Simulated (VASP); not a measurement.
Set up this calculation in VASP 6.6.1, as the native input.

```
Task                   : single point
Functional             : PBE
Potentials or basis    : VASP PAW PBE potentials, release 64 (Cd, S)
Cutoff                 : 500 eV
k mesh                 : 4 × 4 × 4
Occupations            : gaussian, width 0.1 eV
Spin                   : no spin polarisation
Dipole correction      : no
Further INCAR settings : ALGO = Normal; EDIFF = 1e-06; NBANDS = 26
```

The structure of CdS lies in POSCAR:

```
CdS
1.0
    4.1909898830      0.0000000000      0.0000000000
    0.0000000000      5.9269547575      0.0000000000
    0.0000000000      0.0000000000      4.1909898987
Cd S
2 2
Direct
    0.0000000000      0.0000000000      0.0000000000
    0.5000000000      0.5000000000      0.5000117000
    0.5000000000      0.2500000000      0.0000000000
    0.0000000000      0.7500000000      0.5000117000
```

One way to write it, as run:

INCAR

```
ALGO     = Normal         # electronic algorithm
EDIFF    = 1E-6           # SCF threshold, eV
ENCUT    = 500            # plane-wave cutoff, eV
GGA      = PE             # functional
GGA_COMPAT= False        
ISIF     = 2              # what is computed and relaxed
ISMEAR   = 0              # smearing method
LASPH    = True           # aspherical terms in the spheres
LCHARG   = True           # write CHGCAR
LELF     = True           # ELF
LREAL    = False          # projectors in reciprocal space
LVHAR    = True         
LWAVE    = False          # write WAVECAR
NBANDS   = 26             # bands
NELM     = 120            # most SCF steps
PREC     = Accurate       # precision mode
SIGMA    = 0.1            # smearing width, eV
```

KPOINTS

```
k-points
0
Gamma
  4 4 4
```

Potentials or basis: VASP PAW PBE potentials, release 64 (Cd, S).

Run with:

```sh
$ cat potpaw_PBE.64/Cd/POTCAR potpaw_PBE.64/S/POTCAR > POTCAR
$ mpirun -np 1 vasp_std > vasp.out
```

Results of the run:

```json
{
 "Pressure": "0.3 GPa",
 "Band gap on the k mesh": "1.04 eV"
}
```

Wall time 66 s on 1 thread of Intel Xeon 8481C, on a shared host, peak memory 0.24 GiB.
